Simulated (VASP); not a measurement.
# Cd3Pd (P1) in VASP: a series of runs

Cd3Pd is run at these levels: LDA; tasks: single point.

All numbers are computed with VASP 6.6.1; they aren't measurements. Logs are shortened: lines on timing, memory, paths and dates and some standing lists are left out, and cuts for length are marked.

### Step 1. The cell of the first run

The typed cell holds 4 atoms: a = 4.276 Å, b = 4.173 Å, c = 4.194 Å, α = 89.63°, β = 89.30°, γ = 89.45°.

### Step 2. Single point, LDA

File INCAR:

```
SYSTEM = Cd3Pd
  ALGO = Normal
  EDIFF = 1E-7
  ENCUT = 520
  ISIF = 2
  ISMEAR = 1
  LASPH = .True.
  LCHARG = .True.
  LELF = .True.
  LREAL = .False.
  LVHAR = .True.
  LWAVE = .False.
  NBANDS = 31
  NELM = 80
  PREC = Accurate
  SIGMA = 0.1
```

File KPOINTS:

```
k-points
0
Gamma
  4 4 4
  0 0 0
```

File POSCAR:

```
Cd3Pd
1.0
    4.2756400000      0.0201900000      0.0259700000
    0.0201900000      4.1730800000      0.0134200000
    0.0259700000      0.0134200000      4.1940300000
Cd Pd
3 1
Direct
    0.9788554921      0.5348485562      0.5107669607
    0.4968800000      0.0185300000      0.5352900000
    0.4881100000      0.5065700000      0.9662900000
    0.9595000000      0.0200600000      0.9918600000
```

Potentials or basis: VASP PAW LDA potentials, release 64 (Cd, Pd).

Command:

```console
$ cat potpaw_LDA.64/Cd/POTCAR potpaw_LDA.64/Pd/POTCAR > POTCAR
$ mpirun -np 1 vasp_std > vasp.out
```

OUTCAR:

```text
SYSTEM = Cd3Pd
   EDIFF = 1E-7
   ENCUT = 520
   ISIF = 2
   ISMEAR = 1
   LASPH = .True.
   LREAL = .False.
   NELM = 80
   PREC = Accurate

 ion  position               nearest neighbor table
   1  0.979  0.535  0.511-   3 2.82   4 2.87   2 2.87   3 2.92   4 2.94   4 2.96   2 3.00   2 3.01
                             4 3.07   2 3.08   3 3.12   3 3.14
   2  0.497  0.019  0.535-   3 2.73   4 2.77   3 2.79   1 2.87   4 2.97   1 3.00   4 3.00   1 3.01
                             1 3.08   3 3.13   3 3.21   4 3.26
   3  0.488  0.507  0.966-   2 2.73   2 2.79   1 2.82   4 2.85   1 2.92   4 2.96   4 3.05   4 3.10
                             1 3.12   2 3.13   1 3.14   2 3.21
   4  0.959  0.020  0.992-   2 2.77   3 2.85   1 2.87   1 2.94   3 2.96   1 2.96   2 2.97   2 3.00
                             3 3.05   1 3.07   3 3.10   2 3.26

  LATTYP: Found a triclinic cell.
 ALAT       =     7.2616399716
 B/A-ratio  =     1.2863848350
 C/A-ratio  =     0.5775736460
 COS(alpha) =     0.0001376679
 COS(beta)  =     0.5740467102
 COS(gamma) =     0.7755110440

  Lattice vectors:

 A1 = (   4.2294800000,  -4.1663100000,  -4.1814800000)
 A2 = (   4.2352600000,  -8.3259700000,  -0.0008700000)
 A3 = (  -0.0259700000,  -0.0134200000,  -4.1940300000)

Analysis of symmetry for initial positions (statically):
=====================================================================
 Subroutine PRICEL returns:
 Original cell was already a primitive cell.

 Routine SETGRP: Setting up the symmetry group for a
 triclinic supercell.

 Subroutine GETGRP returns: Found  1 space group operations
 (whereof  1 operations were pure point group operations)
 out of a pool of  2 trial point group operations.

The static configuration has the point symmetry C_1 .

Analysis of symmetry for dynamics (positions and initial velocities):
=====================================================================
 Subroutine PRICEL returns:
 Original cell was already a primitive cell.

 Routine SETGRP: Setting up the symmetry group for a
 triclinic supercell.

 Subroutine GETGRP returns: Found  1 space group operations
 (whereof  1 operations were pure point group operations)
 out of a pool of  2 trial point group operations.

The dynamic configuration has the point symmetry C_1 .
[... 92 lines left out ...]
   NGXF,Y,Z  is equivalent  to a cutoff of  24.88, 25.50, 25.37 a.u.
 SYSTEM =  Cd3Pd
   PREC   = accura    normal or accurate (medium, high low for compatibility)
   ISTART =      0    job   : 0-new  1-cont  2-samecut
   ICHARG =      2    charge: 1-file 2-atom 10-const
   ISPIN  =      1    spin polarized calculation?
   LNONCOLLINEAR =      F non collinear calculations
   LSORBIT =      F    spin-orbit coupling
   LASPH  =      T    aspherical Exc in radial PAW
   ENCUT  =  520.0 eV  38.22 Ry    6.18 a.u.   7.95  7.76  7.80*2*pi/ulx,y,z
   NELM   =     80;   NELMIN=  2; NELMDL= -5     # of ELM steps
   EDIFF  = 0.1E-06   stopping-criterion for ELM
   LREAL  =      F    real-space projection
   EDIFFG = 0.1E-05   stopping-criterion for IOM
   NSW    =      0    number of steps for IOM
   IBRION =     -1    ionic relax: 0-MD 1-quasi-New 2-CG
   NFREE  =      0    steps in history (QN), initial steepest desc. (CG)
   ISIF   =      2    stress and relaxation
   ISYM   =      2    0-nonsym 1-usesym 2-fastsym
   POTIM  = 0.5000    time-step for ionic-motion
   TEBEG  =    0.0;   TEEND  =   0.0 temperature during run
   PSTRESS=    0.0 pullay stress
   NELECT =      46.0000    total number of electrons
   NUPDOWN=      -1.0000    fix difference up-down
   EMIN   =  10.00;   EMAX   =-10.00  energy-range for DOS
   EFERMI =   0.00;   METHOD = LEGACY
   ISMEAR =     1;   SIGMA  =   0.10  broadening in eV -4-tet -1-fermi 0-gaus
   EFERMI_NEDOS =   21; number of points for ismear=-14 and -15
   IALGO  =     38    algorithm
   IMIX   =      4    mixing-type and parameters
     AMIX     =   0.40;   BMIX     =  1.00
     AMIX_MAG =   1.60;   BMIX_MAG =  1.00
  volume/ion in A,a.u.               =      18.71       126.24
  Fermi-wavevector in a.u.,A,eV,Ry     =   1.392006  2.630510 26.363758  1.937682
  Thomas-Fermi vector in A             =   2.515791
   LORBIT       =      0    0 simple, 1 ext, 2 COOP (PROOUT), +10 PAW based schemes
   GGA     = CA    functional components
   LHFCALC =     F    Hartree Fock is set to
   AEXX    =    0.0000 exact exchange contribution
   IVDW    =     0    specifies the selected vdW correction
   LEPSILON=     F    determine dielectric tensor
   LRPA    =     F    only Hartree local field effects (RPA)
 non-spin polarized calculation
 Methfessel and Paxton  Order N= 1 SIGMA  =   0.10
  energy-cutoff  :      520.00
  volume of cell :       74.83
 maximum number of plane-waves:      2027
   NGX = 15   NGY = 15   NGZ = 15

 number of electron      46.0000000 magnetization

 Free energy of the ion-electron system (eV)
  ---------------------------------------------------
  ext. energy  EPLUGINS =         0.00000000
  ---------------------------------------------------
  free energy    TOTEN  =       -11.66882903 eV

  energy without entropy =      -11.66670255  energy(sigma->0) =      -11.66812020

 E-fermi :   4.4645     XC(G=0): -12.1286

 val. band max:        4.4261523489   @ k =   0.5000   0.2500   0.2500
 cond. band min:       4.4945762814   @ k =   0.2500   0.5000  -0.0000
 fundamental gap:      0.0684239325
 Fermi energy:         4.4645138526

 k-point     1 :       0.0000    0.0000    0.0000
  band No.  band energies     occupation
      1      -5.7451      2.00000
      2      -5.5633      2.00000
      3      -5.4867      2.00000
      4      -5.4563      2.00000
      5      -5.2224      2.00000
      6      -5.1098      2.00000
[... 805 lines left out ...]
     30      13.0916      0.00000
     31      13.5032      0.00000

 [... further k-points ...]
[... 5 lines left out ...]
  --------------------------------------------------------------------------------------
  -------------------------------------------------------------------------------------
  Total       -2.2974579     -1.8651964     -1.9198026     -0.2692983      0.1404713      0.2022202
  in kB      -49.1925585    -39.9370906    -41.1063039     -5.7661442      3.0077348      4.3298843
  external PRESSURE =     -43.4119843 kB  Pullay stress =       0.0000000 kB

 VOLUME and BASIS-vectors are now :
 -----------------------------------------------------------------------------
  energy-cutoff  :      520.00
  volume of cell :       74.83
      direct lattice vectors                 reciprocal lattice vectors
     4.275640000  0.020190000  0.025970000     0.233897211 -0.001126985 -0.001444717
     0.020190000  4.173080000  0.013420000    -0.001126985  0.239639056 -0.000759815
     0.025970000  0.013420000  4.194030000    -0.001444717 -0.000759815  0.238445532

 POSITION                                       TOTAL-FORCE (eV/Angst)
 -----------------------------------------------------------------------------------
      4.20930      2.25858      2.17477         0.383456     -0.210796     -0.551901
      2.13876      0.09454      2.25817        -0.423389     -0.000300     -1.018422
      2.12230      2.13678      4.07212        -0.337707      0.214342      1.164345
      4.12864      0.11640      4.18508         0.377641     -0.003246      0.405978
 -----------------------------------------------------------------------------------
    total drift:                                0.000053     -0.000948     -0.000080

  FREE ENERGIE OF THE ION-ELECTRON SYSTEM (eV)
  ---------------------------------------------------
  free  energy   TOTEN  =       -11.6688290311 eV

  energy  without entropy=      -11.6667025500  energy(sigma->0) =      -11.66812020
```

Wall time 28 s (1 thread of Intel Xeon 6975P-C (Granite Rapids), shared host); peak memory 0.19 GiB.

Results:

| Quantity | Value |
| --- | --- |
| Free energy | -11.6688 eV |
| Pressure | -4.3 GPa |
| Largest force | 1.231 eV/Å |
| Band gap on the k mesh | zero (bands 23 and 24 overlap by 4.83 eV) |

Forces on the atoms (eV/Å):
```
Cd   0.383 -0.211 -0.552
Cd  -0.423  0.000 -1.018
Cd  -0.338  0.214  1.164
Pd   0.378 -0.003  0.406
```

Stress tensor (GPa, compression positive):
```
-4.92 -0.58  0.43
-0.58 -3.99  0.30
 0.43  0.30 -4.11
```

Caveat: the k points lie up to 0.38 Å⁻¹ apart, too coarse for converged energies and pressures of a metal; forces of over 1 eV/Å act on the atoms, so gaps and moduli don't describe the material at rest.

### Step 3. Single point, LDA

File INCAR:

```
ALGO = Normal
EDIFF = 1E-6
ENCUT = 520
ISIF = 2
ISMEAR = 1
LASPH = True
LCHARG = False
LREAL = False
LWAVE = False
NBANDS = 31
NELM = 100
PREC = Accurate
SIGMA = 0.1
```

File KPOINTS:

```
k-points
0
Gamma
  4 4 4
```

POSCAR, as its differences from that of step 2:

```diff
@@ -8,3 +8,3 @@
 Direct
-    0.9788554921      0.5348485562      0.5107669607
+    0.9788645079      0.5329314438      0.5107730393
     0.4968800000      0.0185300000      0.5352900000
```

Potentials or basis: VASP PAW LDA potentials, release 64 (Cd, Pd).

Command:

```console
$ cat potpaw_LDA.64/Cd/POTCAR potpaw_LDA.64/Pd/POTCAR > POTCAR
$ mpirun -np 1 vasp_std > vasp.out
```

Wall time 24 s (1 thread of Intel Xeon 6975P-C (Granite Rapids), shared host); peak memory 0.2 GiB.

The run converged. Its results:

```
Free energy            : -11.6704 eV
Pressure               : -4.4 GPa
Largest force          : 1.232 eV/Å
Band gap on the k mesh : zero (bands 23 and 24 overlap by 4.83 eV)
```

Forces in eV/Å, atoms in the order of the input:
```
Cd   0.381 -0.182 -0.552
Cd  -0.421 -0.019 -1.019
Cd  -0.338  0.217  1.165
Pd   0.378 -0.016  0.406
```

Stress tensor (GPa, compression positive):
```
-4.94 -0.56  0.43
-0.56 -4.02  0.28
 0.43  0.28 -4.13
```

Levels at points of the mesh, in eV from the Fermi level:
| k point | band 21 | band 22 | band 23 | band 24 | band 25 | band 26 |
| --- | --- | --- | --- | --- | --- | --- |
| (0.00, 0.00, 0.00) | -2.29 | -0.46 | -0.13 | -0.10 | 3.21 | 3.52 |
| (0.50, 0.00, 0.00) | -2.36 | -2.31 | 3.12 | 3.22 | 3.31 | 3.74 |
| (0.00, 0.50, 0.00) | -2.35 | -2.30 | 2.95 | 3.30 | 3.47 | 3.52 |
| (0.50, 0.50, 0.00) | -2.81 | -2.41 | -1.42 | -1.24 | 4.96 | 5.61 |
| (0.00, 0.00, 0.50) | -2.34 | -2.30 | 2.68 | 3.08 | 3.22 | 3.85 |
| (0.50, 0.00, 0.50) | -2.87 | -2.43 | -1.43 | -1.20 | 5.28 | 6.09 |
| (0.00, 0.50, 0.50) | -2.86 | -2.38 | -1.31 | -1.15 | 5.11 | 5.65 |
| (0.50, 0.50, 0.50) | -2.26 | -1.85 | -1.74 | -1.70 | 0.70 | 0.83 |

Caveat: the k points lie up to 0.38 Å⁻¹ apart, too coarse for converged energies and pressures of a metal; forces of over 1 eV/Å act on the atoms, so gaps and moduli don't describe the material at rest.

### Step 4. Single point, LDA

File INCAR:

```
SYSTEM = Cd3Pd
PREC = Accurate
ENCUT = 520
EDIFF = 1E-6
ISMEAR = 1
SIGMA = 0.1
LREAL = .FALSE.
LASPH = .TRUE.
NELM = 80
ALGO = Normal
ISIF = 2
LWAVE = .FALSE.
LCHARG = .FALSE.
NBANDS = 31
```

File KPOINTS:

```
Automatic mesh
0
G
  4 4 4
  0 0 0
```

POSCAR, as its differences from that of step 3:

```diff
@@ -8,3 +8,3 @@
 Direct
-    0.9788645079      0.5329314438      0.5107730393
+    0.9788419682      0.5377242249      0.5107578430
     0.4968800000      0.0185300000      0.5352900000
```

Potentials or basis: VASP PAW LDA potentials, release 64 (Cd, Pd).

Command:

```console
$ cat potpaw_LDA.64/Cd/POTCAR potpaw_LDA.64/Pd/POTCAR > POTCAR
$ mpirun -np 1 vasp_std > vasp.out
```

OUTCAR:

```text
SYSTEM = Cd3Pd
   PREC = Accurate
   ENCUT = 520
   EDIFF = 1E-6
   ISMEAR = 1
   LREAL = .FALSE.
   LASPH = .TRUE.
   NELM = 80
   ISIF = 2

 ion  position               nearest neighbor table
   1  0.979  0.538  0.511-   3 2.82   4 2.86   2 2.86   3 2.92   4 2.95   4 2.96   2 3.00   2 3.01
                             4 3.08   2 3.09   3 3.12   3 3.14
   2  0.497  0.019  0.535-   3 2.73   4 2.77   3 2.79   1 2.86   4 2.97   4 3.00   1 3.00   1 3.01
                             1 3.09   3 3.13   3 3.21   4 3.26
   3  0.488  0.507  0.966-   2 2.73   2 2.79   1 2.82   4 2.85   1 2.92   4 2.96   4 3.05   4 3.10
                             1 3.12   2 3.13   1 3.14   2 3.21
   4  0.959  0.020  0.992-   2 2.77   3 2.85   1 2.86   1 2.95   1 2.96   3 2.96   2 2.97   2 3.00
                             3 3.05   1 3.08   3 3.10   2 3.26

  LATTYP: Found a triclinic cell.
 ALAT       =     7.2616399716
 B/A-ratio  =     1.2863848350
 C/A-ratio  =     0.5775736460
 COS(alpha) =     0.0001376679
 COS(beta)  =     0.5740467102
 COS(gamma) =     0.7755110440

  Lattice vectors:

 A1 = (   4.2294800000,  -4.1663100000,  -4.1814800000)
 A2 = (   4.2352600000,  -8.3259700000,  -0.0008700000)
 A3 = (  -0.0259700000,  -0.0134200000,  -4.1940300000)

Analysis of symmetry for initial positions (statically):
=====================================================================
 Subroutine PRICEL returns:
 Original cell was already a primitive cell.

 Routine SETGRP: Setting up the symmetry group for a
 triclinic supercell.

 Subroutine GETGRP returns: Found  1 space group operations
 (whereof  1 operations were pure point group operations)
 out of a pool of  2 trial point group operations.

The static configuration has the point symmetry C_1 .

Analysis of symmetry for dynamics (positions and initial velocities):
=====================================================================
 Subroutine PRICEL returns:
 Original cell was already a primitive cell.

[... 130 lines left out ...]
     AMIX     =   0.40;   BMIX     =  1.00
     AMIX_MAG =   1.60;   BMIX_MAG =  1.00
  volume/ion in A,a.u.               =      18.71       126.24
  Fermi-wavevector in a.u.,A,eV,Ry     =   1.392006  2.630510 26.363758  1.937682
  Thomas-Fermi vector in A             =   2.515791
   LORBIT       =      0    0 simple, 1 ext, 2 COOP (PROOUT), +10 PAW based schemes
   GGA     = CA    functional components
   LHFCALC =     F    Hartree Fock is set to
   AEXX    =    0.0000 exact exchange contribution
   IVDW    =     0    specifies the selected vdW correction
   LEPSILON=     F    determine dielectric tensor
   LRPA    =     F    only Hartree local field effects (RPA)
 non-spin polarized calculation
 Methfessel and Paxton  Order N= 1 SIGMA  =   0.10
  energy-cutoff  :      520.00
  volume of cell :       74.83
 maximum number of plane-waves:      2027
   NGX = 15   NGY = 15   NGZ = 15

 number of electron      45.9999998 magnetization

 Free energy of the ion-electron system (eV)
  ---------------------------------------------------
  ext. energy  EPLUGINS =         0.00000000
  ---------------------------------------------------
  free energy    TOTEN  =       -11.66604435 eV

  energy without entropy =      -11.66385742  energy(sigma->0) =      -11.66531537

 E-fermi :   4.4647     XC(G=0): -12.1283

 val. band max:        4.4271950916   @ k =   0.5000   0.2500   0.2500
 cond. band min:       4.4937775488   @ k =   0.2500   0.5000  -0.0000
 fundamental gap:      0.0665824572
 Fermi energy:         4.4647037406

 k-point     1 :       0.0000    0.0000    0.0000
  band No.  band energies     occupation
      1      -5.7449      2.00000
      2      -5.5631      2.00000
      3      -5.4871      2.00000
      4      -5.4557      2.00000
      5      -5.2224      2.00000
      6      -5.1099      2.00000
[... 805 lines left out ...]
     30      13.1022      0.00000
     31      13.4964      0.00000

 [... further k-points ...]

------------------------ aborting loop because EDIFF is reached ----------------------------------------

  FORCE on cell =-STRESS in cart. coord.  units (eV):
  Direction    XX          YY          ZZ          XY          YZ          ZX
  --------------------------------------------------------------------------------------
  -------------------------------------------------------------------------------------
  Total       -2.2815310     -1.8446225     -1.9078130     -0.2820364      0.1536862      0.2028674
  in kB      -48.8515362    -39.4965682    -40.8495860     -6.0388892      3.2906884      4.3437422
  external PRESSURE =     -43.0658968 kB  Pullay stress =       0.0000000 kB

 VOLUME and BASIS-vectors are now :
 -----------------------------------------------------------------------------
  energy-cutoff  :      520.00
  volume of cell :       74.83
      direct lattice vectors                 reciprocal lattice vectors
     4.275640000  0.020190000  0.025970000     0.233897211 -0.001126985 -0.001444717
     0.020190000  4.173080000  0.013420000    -0.001126985  0.239639056 -0.000759815
     0.025970000  0.013420000  4.194030000    -0.001444717 -0.000759815  0.238445532

 POSITION                                       TOTAL-FORCE (eV/Angst)
 -----------------------------------------------------------------------------------
      4.20930      2.27058      2.17477         0.387249     -0.253031     -0.552102
      2.13876      0.09454      2.25817        -0.427449      0.027200     -1.017700
      2.12230      2.13678      4.07212        -0.337166      0.209528      1.163279
      4.12864      0.11640      4.18508         0.377365      0.016302      0.406522
 -----------------------------------------------------------------------------------
    total drift:                                0.000058     -0.000708     -0.000498

  FREE ENERGIE OF THE ION-ELECTRON SYSTEM (eV)
  ---------------------------------------------------
  free  energy   TOTEN  =       -11.6660443463 eV

  energy  without entropy=      -11.6638574173  energy(sigma->0) =      -11.66531537
```

stdout:

```text
POSCAR found type information on POSCAR CdPd
 POSCAR found :  2 types and       4 ions
 scaLAPACK will be used
 LDA part: xc-table for (Slater(with rela. corr.)+CA(PZ))
 , standard interpolation
 POSCAR, INCAR and KPOINTS ok, starting setup
 FFT: planning ... GRIDC
 FFT: planning ... GRID_SOFT
 FFT: planning ... GRID
 WAVECAR not read
 entering main loop
```

Run time: 22 s. Hardware: 1 thread of Intel Xeon 6975P-C (Granite Rapids), shared host; peak memory 0.19 GiB.

What came out:

```yaml
Free_energy: -11.6660 eV
Pressure: -4.3 GPa
Largest_force: 1.229 eV/Å
Band_gap_on_the_k_mesh: zero (bands 23 and 24 overlap by 4.82 eV)
```

Forces on the atoms (eV/Å):
```
Cd   0.387 -0.253 -0.552
Cd  -0.427  0.027 -1.018
Cd  -0.337  0.210  1.163
Pd   0.377  0.016  0.407
```

Stress tensor (GPa, compression positive):
```
-4.89 -0.60  0.43
-0.60 -3.95  0.33
 0.43  0.33 -4.08
```

Caveat: the k points lie up to 0.38 Å⁻¹ apart, too coarse for converged energies and pressures of a metal; forces of over 1 eV/Å act on the atoms, so gaps and moduli don't describe the material at rest.

(Continued in part 2 of 2.)

The gap in the log of VASP goes by the Fermi energy; the results here count the filled bands.